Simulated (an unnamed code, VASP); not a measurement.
**Two plane-wave programs on SiB2**

Contents of INCAR:

```
PREC = Accurate
ENCUT = 500
EDIFF = 1E-7
ISMEAR = 0
SIGMA = 0.2
LREAL = False
LASPH = True
NELM = 120
ALGO = Normal
ISIF = 3
LWAVE = False
LCHARG = False
GGA = PE
IBRION = 2
NSW = 36
EDIFFG = -0.08
GGA_COMPAT = False
NELMIN = 4
```

The input KPOINTS:

```
regular mesh
0
Gamma
  5 5 2
```

The input POSCAR:

```
SiB2
1.0
    3.0626653500      0.0000000000      0.0000000000
    0.0000000000      3.0626653500      0.0000000000
    0.0000000000      0.0000000000      7.4631241800
Si B
2 4
Direct
    0.0000000000      0.5000000000      0.5000000000
    0.5000000000      0.0000000000      0.0000000000
    0.5000000000      0.5000000000      0.4049800200
    0.5000000000      0.5000000000      0.9049800200
    0.5000000000      0.5000000000      0.5950199800
    0.5000000000      0.5000000000      0.0950199800
```

Input for the unnamed code:

```yaml
crystal:
  lattice:
    - [3.06266535, 0.0, 0.0]
    - [0.0, 3.06266535, 0.0]
    - [0.0, 0.0, 7.46312418]
  atoms:
    - { symbol: Si, position: [0.0, 0.5, 0.5] }
    - { symbol: Si, position: [0.5, 0.0, 0.0] }
    - { symbol: B, position: [0.5, 0.5, 0.40498002] }
    - { symbol: B, position: [0.5, 0.5, 0.90498002] }
    - { symbol: B, position: [0.5, 0.5, 0.59501998] }
    - { symbol: B, position: [0.5, 0.5, 0.09501998] }
basis:
  ecutwfc: 420
kpoints:
  mp_grid: { grid: [5, 5, 2] }
hamiltonian:
  xc: pbe
scf:
  occupations: { method: gaussian, width: 0.2 }
  lower_state_search: "off"
output:
  forces: true
  stress: true
  eigenvalues: true
relax:
  adjacent_minimum: "off"
  f_tol: 0.08
  max_steps: 16
  cell: { stress_tol: 0.8 }
```

Alike in both runs: task relaxation of cell and atoms; functional PBE; k mesh 5 × 5 × 2; occupations gaussian, width 0.2 eV; no spin polarisation.

|  | VASP | unnamed code |
| --- | --- | --- |
| version | VASP 6.6.1 | unnamed code |
| potentials or method | VASP PAW PBE potentials, release 64 (Si, B) | scalar-relativistic, plane waves, PAW |
| plane-wave cutoff (eV) | 500 | 420 |
| valence electrons in the cell | 20 | 20 |

|  | VASP | unnamed code | unnamed code less VASP |
| --- | --- | --- | --- |
| gap on the k mesh at the Fermi level, each at its own relaxed structure (eV) | none | none | - |
| relaxed volume (Å³/atom) | 14.81 | 14.80 | -0.006 |
| relaxed length of the cell vector where the two differ most in proportion (Å) | 6.454 | 6.451 | -0.0029 |

A gap of «none» marks a metal or a gap that the smearing closes.

The k mesh is coarse, so the values compare programs but aren't converged. Noted on VASP's run: the volume moved by over 15 %.

How long it took:

- unnamed code: 25 s of wall time on 1 thread of an Intel Xeon at 2.5 GHz (Skylake/Cascade Lake), started by `dft run input.yaml --threads 1 --pin off --max-ram 2560MiB --backend cpu --events-out ev --progress --plain --runs-dir out`.

Each time is that of a single run on a host shared with other jobs, which can slow it. The unnamed code's time covers its whole relaxation, of 12 steps. The unnamed code was a development build.
